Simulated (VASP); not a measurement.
# Y (Fd-3m) in VASP: further runs, part 2 of 2

VASP 6.6.1. Earlier steps stand in the parts before.

## Step 3: Single point, r2SCAN

This run uses another cell than the first one, of 41.74 Å³/atom.

Contents of POSCAR:

```
Y
1.0
    0.0000000000      3.4688130562      3.4688130562
    3.4688130562      0.0000000000      3.4688130562
    3.4688130562      3.4688130562      0.0000000000
Y
2
Direct
    0.0000000000      0.0000000000      0.0000000000
    0.2500000000      0.2500000000      0.2500000000
```

Contents of INCAR.step1:

```
SYSTEM = Y
ALGO = Normal
EDIFF = 1E-4
ENCUT = 520
GGA = PE
ISMEAR = 0
LASPH = .TRUE.
LCHARG = .FALSE.
LREAL = .FALSE.
LWAVE = .TRUE.
NBANDS = 18
NELM = 80
PREC = Accurate
SIGMA = 0.05
```

Contents of INCAR.step2:

```
SYSTEM = Y
ALGO = Normal
EDIFF = 1E-6
ENCUT = 520
ISIF = 2
ISMEAR = 0
ISTART = 1
LASPH = .TRUE.
LCHARG = .FALSE.
LMIXTAU = .TRUE.
LREAL = .FALSE.
LWAVE = .FALSE.
METAGGA = R2SCAN
NBANDS = 18
NELM = 80
PREC = Accurate
SIGMA = 0.05
```

Contents of KPOINTS:

```
k-points
0
G
  11 11 11
  0 0 0
```

Potentials or basis: VASP PAW PBE potentials, release 64 (Y_sv).

The run is started by

```console
$ cat potpaw_PBE.64/Y_sv/POTCAR > POTCAR
$ cp INCAR.step1 INCAR
$ mpirun -np 1 vasp_std > vasp.out
$ cp INCAR.step2 INCAR
$ mpirun -np 1 vasp_std > vasp.out
```

OUTCAR:

```text
SYSTEM = Y
   EDIFF = 1E-6
   ENCUT = 520
   ISIF = 2
   ISMEAR = 0
   ISTART = 1
   LASPH = .TRUE.
   LREAL = .FALSE.
   METAGGA = R2SCAN
   NELM = 80
   PREC = Accurate

 ion  position               nearest neighbor table
   1  0.000  0.000  0.000-   2 3.00   2 3.00   2 3.00   2 3.00
   2  0.250  0.250  0.250-   1 3.00   1 3.00   1 3.00   1 3.00

  LATTYP: Found a face centered cubic cell.
 ALAT       =     6.9376261124

  Lattice vectors:

 A1 = (   0.0000000000,   3.4688130562,   3.4688130562)
 A2 = (   3.4688130562,   0.0000000000,   3.4688130562)
 A3 = (   3.4688130562,   3.4688130562,   0.0000000000)

Analysis of symmetry for initial positions (statically):
=====================================================================
 Subroutine PRICEL returns:
 Original cell was already a primitive cell.

 Routine SETGRP: Setting up the symmetry group for a
 face centered cubic supercell.

 Subroutine GETGRP returns: Found 48 space group operations
 (whereof 24 operations were pure point group operations)
 out of a pool of 48 trial point group operations.

The static configuration has the point symmetry T_d .
 The point group associated with its full space group is O_h .

Analysis of symmetry for dynamics (positions and initial velocities):
=====================================================================
 Subroutine PRICEL returns:
 Original cell was already a primitive cell.

 Routine SETGRP: Setting up the symmetry group for a
 face centered cubic supercell.

 Subroutine GETGRP returns: Found 48 space group operations
 (whereof 24 operations were pure point group operations)
 out of a pool of 48 trial point group operations.

The dynamic configuration has the point symmetry T_d .
 The point group associated with its full space group is O_h .

 Subroutine INISYM returns: Found 48 space group operations
[... 112 lines left out ...]
   ISMEAR =     0;   SIGMA  =   0.05  broadening in eV -4-tet -1-fermi 0-gaus
   EFERMI_NEDOS =   21; number of points for ismear=-14 and -15
   IALGO  =     38    algorithm
   IMIX   =      4    mixing-type and parameters
     AMIX     =   0.40;   BMIX     =  1.00
     AMIX_MAG =   1.60;   BMIX_MAG =  1.00
  volume/ion in A,a.u.               =      41.74       281.67
  Fermi-wavevector in a.u.,A,eV,Ry     =   1.049602  1.983461 14.989066  1.101665
  Thomas-Fermi vector in A             =   2.184572
   LORBIT       =      0    0 simple, 1 ext, 2 COOP (PROOUT), +10 PAW based schemes
   METAGGA = R2SCAN    functional components
   LHFCALC =     F    Hartree Fock is set to
   AEXX    =    0.0000 exact exchange contribution
   IVDW    =     0    specifies the selected vdW correction
   LEPSILON=     F    determine dielectric tensor
   LRPA    =     F    only Hartree local field effects (RPA)
 non-spin polarized calculation
 Gauss-broadening in eV      SIGMA  =   0.05
  energy-cutoff  :      520.00
  volume of cell :       83.48
 maximum number of plane-waves:      2261
   NGX = 19   NGY = 19   NGZ = 19

 number of electron      22.0000000 magnetization

 Free energy of the ion-electron system (eV)
  ---------------------------------------------------
  ext. energy  EPLUGINS =         0.00000000
  ---------------------------------------------------
  free energy    TOTEN  =       -36.27114160 eV

  energy without entropy =      -36.26458840  energy(sigma->0) =      -36.26786500

 E-fermi :   1.5906     XC(G=0):  -8.9215

 val. band max:        1.5843269799   @ k =   0.3636   0.0909   0.0000
 cond. band min:       1.5940901180   @ k =  -0.4545   0.1818   0.0000
 fundamental gap:      0.0097631382
 Fermi energy:         1.5905989303

 k-point     1 :       0.0000    0.0000    0.0000
  band No.  band energies     occupation
      1     -43.3114      2.00000
      2     -42.9737      2.00000
      3     -22.8852      2.00000
      4     -22.8852      2.00000
      5     -22.8852      2.00000
      6     -22.2146      2.00000
[... 481 lines left out ...]
      5     -22.8413      2.00000
      6     -22.2650      2.00000
[... 10 lines left out ...]
     17       3.9766      0.00000
     18       6.0327      0.00000

 [... further k-points ...]

------------------------ aborting loop because EDIFF is reached ----------------------------------------

  FORCE on cell =-STRESS in cart. coord.  units (eV):
  Direction    XX          YY          ZZ          XY          YZ          ZX
  --------------------------------------------------------------------------------------
  -------------------------------------------------------------------------------------
  Total        0.0210507      0.0210507      0.0210507      0.0000000     -0.0000000      0.0000000
  in kB        0.4040216      0.4040216      0.4040216      0.0000000     -0.0000000      0.0000000
  external PRESSURE =       0.4040216 kB  Pullay stress =       0.0000000 kB

 VOLUME and BASIS-vectors are now :
 -----------------------------------------------------------------------------
  energy-cutoff  :      520.00
  volume of cell :       83.48
      direct lattice vectors                 reciprocal lattice vectors
     0.000000000  3.468813056  3.468813056    -0.144141524  0.144141524  0.144141524
     3.468813056  0.000000000  3.468813056     0.144141524 -0.144141524  0.144141524
     3.468813056  3.468813056  0.000000000     0.144141524  0.144141524 -0.144141524

 POSITION                                       TOTAL-FORCE (eV/Angst)
 -----------------------------------------------------------------------------------
      0.00000      0.00000      0.00000        -0.000000     -0.000000      0.000000
      1.73441      1.73441      1.73441         0.000000      0.000000     -0.000000
 -----------------------------------------------------------------------------------
    total drift:                                0.000000      0.000000      0.000000

  FREE ENERGIE OF THE ION-ELECTRON SYSTEM (eV)
  ---------------------------------------------------
  free  energy   TOTEN  =       -36.2711416011 eV

  energy  without entropy=      -36.2645884038  energy(sigma->0) =      -36.26786500
```

OUTCAR.step1:

```text
SYSTEM = Y
   EDIFF = 1E-4
   ENCUT = 520
   GGA = PE
   ISMEAR = 0
   LASPH = .TRUE.
[... 726 lines left out ...]
 -----------------------------------------------------------------------------------
      0.00000      0.00000      0.00000        -0.000000      0.000000      0.000000
      1.73441      1.73441      1.73441         0.000000     -0.000000     -0.000000
 -----------------------------------------------------------------------------------
    total drift:                                0.000000      0.000000     -0.000000

  FREE ENERGIE OF THE ION-ELECTRON SYSTEM (eV)
  ---------------------------------------------------
  free  energy   TOTEN  =        -8.9022093755 eV

  energy  without entropy=       -8.8964825403  energy(sigma->0) =       -8.89934596
```

OSZICAR.step1:

```text
N       E                     dE             d eps       ncg     rms          rms(c)
DAV:   1     0.858937389596E+02    0.85894E+02   -0.11111E+04  2016   0.113E+03
DAV:   2    -0.269583344160E+01   -0.88590E+02   -0.87342E+02  2604   0.247E+02
DAV:   3    -0.903684653318E+01   -0.63410E+01   -0.61280E+01  3774   0.379E+01
DAV:   4    -0.920871578846E+01   -0.17187E+00   -0.17131E+00  2512   0.670E+00
DAV:   5    -0.921310588328E+01   -0.43901E-02   -0.43878E-02  2834   0.917E-01    0.171E+01
DAV:   6    -0.890117987955E+01    0.31193E+00   -0.69908E-01  2126   0.362E+00    0.100E+01
DAV:   7    -0.890703735438E+01   -0.58575E-02   -0.72648E-01  3082   0.342E+00    0.153E+00
DAV:   8    -0.890291599586E+01    0.41214E-02   -0.12199E-01  2312   0.176E+00    0.480E-01
DAV:   9    -0.890247016367E+01    0.44583E-03   -0.89843E-03  2202   0.483E-01    0.207E-01
DAV:  10    -0.890220248805E+01    0.26768E-03   -0.13670E-03  2592   0.227E-01    0.347E-02
DAV:  11    -0.890220937547E+01   -0.68874E-05   -0.12567E-04  1496   0.685E-02
   1 F= -.89022094E+01 E0= -.88993460E+01  d E =-.572684E-02
```

Run time: 4.5 min. Hardware: 1 thread of AMD EPYC 9R45 (Zen 5), shared host; peak memory 0.24 GiB.

What came out:

| Property | Result |
| --- | --- |
| Free energy | -36.2711 eV |
| Pressure | 0.0 GPa |
| Band gap on the k mesh | zero (bands 11 and 12 overlap by 0.72 eV) |

Caveat: the PAW data sets were made with another functional, which shifts forces and pressure a little.

## Step 4: Single point, r2SCAN

This run uses another cell than the first one, of 42.16 Å³/atom.

Contents of POSCAR:

```
Y
1.0
    0.0000000000      3.4803374367      3.4803374367
    3.4803374367      0.0000000000      3.4803374367
    3.4803374367      3.4803374367      0.0000000000
Y
2
Direct
    0.0000000000      0.0000000000      0.0000000000
    0.2500000000      0.2500000000      0.2500000000
```

Contents of INCAR.step1:

```
SYSTEM = Y
PREC = Accurate
ENCUT = 520
ISMEAR = 0
SIGMA = 0.05
LREAL = .FALSE.
LASPH = .TRUE.
NELM = 60
NBANDS = 18
GGA = PE
ALGO = Normal
EDIFF = 1E-4
LWAVE = .TRUE.
LCHARG = .FALSE.
```

Contents of INCAR.step2:

```
SYSTEM = Y
PREC = Accurate
ENCUT = 520
EDIFF = 1E-6
ISMEAR = 0
SIGMA = 0.05
LREAL = .FALSE.
LASPH = .TRUE.
NELM = 60
ALGO = Normal
ISIF = 2
LWAVE = .FALSE.
LCHARG = .FALSE.
METAGGA = R2SCAN
LMIXTAU = .TRUE.
NBANDS = 18
ISTART = 1
```

Contents of KPOINTS:

```
Automatic mesh
0
G
  11 11 11
  0 0 0
```

The run is started by

```console
$ cat potpaw_PBE.64/Y_sv/POTCAR > POTCAR
$ cp INCAR.step1 INCAR
$ mpirun -np 1 vasp_std > vasp.out
$ cp INCAR.step2 INCAR
$ mpirun -np 1 vasp_std > vasp.out
```

It took 4.9 min on 1 thread of AMD EPYC 9R45 (Zen 5), shared host; peak memory 0.28 GiB.

The run converged. Its results:

* Free energy: -36.2710 eV
* Pressure: -0.1 GPa
* Band gap on the k mesh: zero (bands 11 and 12 overlap by 0.71 eV)

Levels at points of the mesh, in eV from the Fermi level:
| k point | band 7 | band 8 | band 9 | band 10 | band 11 | band 12 | band 13 | band 14 | band 15 | band 16 |
| --- | --- | --- | --- | --- | --- | --- | --- | --- | --- | --- |
| (0.00, 0.00, 0.00) | -23.83 | -23.83 | -3.89 | -0.11 | -0.11 | 0.59 | 0.59 | 0.59 | 2.18 | 2.18 |

Caveat: the PAW data sets were made with another functional, which shifts forces and pressure a little.

## Step 5: Overview

```csv
cell,gap on the mesh (eV),pressure (GPa)
"a = 4.889 Å, angles 60.0°, 2 atoms",none,0.2
"a = 4.906 Å, angles 60.0°, 2 atoms",none,0.0
"a = 4.922 Å, angles 60.0°, 2 atoms",none,-0.1
```

Alike in all rows: task single point; level r2SCAN; potentials or basis VASP PAW PBE potentials, release 64 (Y_sv); no spin polarisation; k mesh 11 × 11 × 11; cutoff (eV) 520; smearing gaussian 0.05 eV.

Caveats: the PAW data sets were made with another functional, which shifts forces and pressure a little.

Total energies depend on the potentials used, so only differences within one code and one set of settings carry meaning.
